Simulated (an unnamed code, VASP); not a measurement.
# HC32: VASP beside the unnamed code

```xyz
33
Lattice="9.8640 0.0000 0.0000 -4.9320 8.5425 0.0000 0.0000 0.0000 13.0000" Properties=species:S:1:pos:R:3 pbc="T T T"
C     0.0206   -0.0127    0.9931
C     1.2469    0.6707    1.0528
C    -1.2217    2.1393    0.9933
C    -0.0166    2.8594    1.0525
C    -2.4542    4.2668    0.9260
C    -1.2242    4.9785    0.9378
C    -3.6852    6.3988    0.9263
C    -2.4538    7.1082    0.9378
C     2.4731   -0.0126    0.9934
C     3.7154    0.7047    1.0052
C     1.2470    2.1299    1.3660
C     2.5106    2.8596    1.0527
C     0.0046    4.2632    0.9933
C     1.2469    4.9804    1.0051
C    -1.2190    6.4013    0.9404
C     0.0106    7.1113    0.9675
C     4.9406   -0.0026    0.9785
C     6.1789    0.7100    0.9675
C     3.7155    2.1393    0.9933
C     4.9492    2.8458    0.9378
C     2.4893    4.2633    0.9930
C     3.7179    4.9786    0.9377
C     1.2468    6.3952    0.9784
C     2.4830    7.1113    0.9674
C     7.4171   -0.0025    0.9784
C     8.6424    0.7048    1.0052
C     6.1788    2.1299    0.9404
C     7.4084    2.8458    0.9378
C     4.9478    4.2668    0.9262
C     6.1788    4.9775    0.9193
C     3.7126    6.4014    0.9404
C     4.9475    7.1081    0.9378
H     1.2470    2.1300    2.4976
```

Alike in both runs: functional LDA; k mesh 2 × 2 × 1; occupations fermi-dirac, width 0.02 eV; collinear spin.

The unnamed code relaxed the structure, and its values are those at the end. VASP's run is a single point on that final structure, the one shown.

```csv
,VASP,unnamed code
version,VASP 6.6.1,unnamed code
potentials or method,"VASP PAW LDA potentials, release 64 (C, H)","scalar-relativistic, plane waves, PAW"
plane-wave cutoff (eV),520,420
valence electrons in the cell,129,129
```

The unnamed code gave:

| Quantity | Value |
| --- | --- |
| rms of the force components (eV/Å) | 0.003 |
| net moment per atom (μB) | 0.03 |
| size of the moment on the site where the two differ most (μB) | 0.05 |

Estimate VASP's values.

rms of the force components (eV/Å): 0.008; net moment per atom (μB): 0.03; size of the moment on the site where the two differ most (μB): 0.07.

LDA's correlation is that of Perdew and Zunger in VASP and of Perdew and Wang (1992) in the unnamed code. Site moments also hang on the region over which each program counts them. The unnamed code's warnings: filled band counts differ across k points, seeded moment not kept.

How long it took:

|  | VASP | unnamed code |
| --- | --- | --- |
| wall time | not given | 143 s |
| run on | 4 cores (one MPI rank each) | 4 threads |
| processor | AMD EPYC 7R43 (Zen 3) | Arm Neoverse V1 |
| launch command | `mpirun -np 4 vasp_std > vasp.out` | `dft run input.yaml --threads 4 --pin off --max-ram 10240MiB --backend cpu --events-out ev --progress --plain --runs-dir out` |

Each time is that of a single run on a shared host, so it is rough. The unnamed code's time covers its whole relaxation, of 8 steps. The unnamed code was a development build.
